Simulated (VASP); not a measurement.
Runs of VASP 6.6.1 on Pt. The structure is that of space group R-3m (No. 166), or close to it. The cells are those of the table. 

| cell | further INCAR settings | gap on the mesh (eV) | pressure (GPa) |
| --- | --- | --- | --- |
| a = 2.473 Å, angles 105.4°, 1 atom | ALGO = Fast; EDIFF = 1e-06; NBANDS = 11 | none | (b) |
| a = 2.438 Å, angles 100.1°, 1 atom | ALGO = Fast; EDIFF = 1e-06; NBANDS = 11 | none | (a) |
| a = 2.510 Å, angles 105.4°, 1 atom | ALGO = Fast; EDIFF = 1e-07; NBANDS = 11 | none | 47.7 |
| a = 2.931 Å, angles 114.8°, 1 atom | ALGO = Fast; EDIFF = 1e-07; NBANDS = 11 | none | 113.4 |
| a = 2.739 Å, angles 112.6°, 1 atom | ALGO = Fast; EDIFF = 1e-06; NBANDS = 11 | none | 58.9 |

Alike in all rows: task single point; level LDA; potentials or basis VASP PAW LDA potentials, release 64 (Pt); no spin polarisation; k mesh 22 × 22 × 22; cutoff (eV) 520; smearing gaussian 0.15 eV.

Question: Fill in the values left out.

Answer: (a) 71.7; (b) 72.1.

Caveats: the cell stands under pressure; spin-orbit coupling is left out, which moves the levels of the heavy elements.

A k mesh can miss the band edges, and the runs leave out spin-orbit coupling on Pt.

A gap of «none» marks levels without a gap at the run's occupations.

Cost: 5 timed runs behind this (LDA single point) took 1.7 to 2.7 min of wall time each (median 2.2 min), on one MPI rank of Intel Xeon Platinum 8375C (Ice Lake). Launch command: `mpirun -np 1 vasp_std > vasp.out`. The hosts were shared with other jobs.
